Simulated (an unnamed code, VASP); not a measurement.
# As in VASP and in the unnamed code

```
CELL_PARAMETERS angstrom
1.90449 1.09956 3.53164
-1.90449 1.09956 3.53164
0.00000 -2.19911 3.53164
ATOMIC_POSITIONS crystal
As 0.22754 0.22754 0.22754
As 0.77246 0.77246 0.77246
```

Change from the starting cell: volume scaled by 1.04.

Alike in both runs: task single point; functional LDA; k mesh 13 × 13 × 13; occupations fermi-dirac, width 0.05 eV; no spin polarisation.

```csv
,VASP,unnamed code
version,VASP 6.6.1,unnamed code
potentials or method,"VASP PAW LDA potentials, release 64 (As), cutoff 520 eV","all-electron LAPW, scalar-relativistic"
```

```csv
,VASP,unnamed code,unnamed code less VASP
pressure (GPa),-3.9,-4.2,-0.32
"traceless stress, the component that is largest in VASP (GPa)",-0.06,0.04,+0.101
rms of the force components (eV/Å),0.064,0.098,+0.0342
```

LDA's correlation is that of Perdew and Zunger in VASP and of Perdew and Wang (1992) in the unnamed code. Atom by atom the forces differ by 0.034 eV/Å (rms over components). The unnamed code ran all-electron here, and VASP with PAW potentials.

Run times:

- unnamed code: 61 s of wall time on 1 thread of an Arm Neoverse V1, started by `dft run input.yaml --threads 1 --pin off --max-ram 3072MiB --backend cpu --events-out ev --progress --plain --runs-dir out`.

Each time is that of a single run on a shared host, so it is rough. A run may also have computed things that aren't shown. The unnamed code was a development build. These times show the scale of the cost.
